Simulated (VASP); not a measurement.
Here is a VASP 6.6.1 calculation.

Contents of INCAR:

```
  PREC = Accurate
  ENCUT = 520
  EDIFF = 1E-7
  ISMEAR = 0
  SIGMA = 0.1
  LREAL = F
  LASPH = T
  NELM = 150
  ALGO = Normal
  ISIF = 2
  LWAVE = F
  LCHARG = F
  ISPIN = 2
  MAGMOM = 0 0.28 0.28 0.28
  LORBIT = 11
  LMAXMIX = 4
  GGA = PS
  NBANDS = 28
```

The input KPOINTS:

```
Automatic mesh
0
Gamma
  14 14 14
```

The input POSCAR:

```
AlNi3
1.0
    3.5894741552      0.0000000000      0.0000000000
    0.0000000000      3.4932962620      0.0000000000
    0.0000000000      0.0000000000      3.4932962620
Al Ni
1 3
Direct
    0.0000000000      0.0000000000      0.0000000000
    0.0000000000      0.5000000000      0.5000000000
    0.5000000000      0.0000000000      0.5000000000
    0.5000000000      0.5000000000      0.0000000000
```

Potentials or basis: VASP PAW PBE potentials, release 64 (Al, Ni).

Launch:

```sh
$ cat potpaw_PBE.64/Al/POTCAR potpaw_PBE.64/Ni/POTCAR > POTCAR
$ mpirun -np 1 vasp_std > vasp.out
```

Q: Predict the net moment.

A: 0.65 μB per cell.

Q: Estimate the site moments.

A: Al -0.01; Ni +0.22, +0.23 (each value once) μB.

Q: Estimate the pressure.

A: -0.9 GPa.

Stress tensor (GPa, compression positive):
```
-2.80  0.00  0.00
 0.00  0.09  0.00
 0.00  0.00  0.09
```

Caveat: the cell differs from its parent crystal (uniaxial strain along a: +2.0 %, then relaxed in part); the PAW data sets were made with another functional, which shifts forces and pressure a little.

Cost: the PBEsol single point behind this (4 atoms in its input) took 20 min (wall time) on one MPI rank of virtual AMD Turin. The host was shared, so the time is rough.
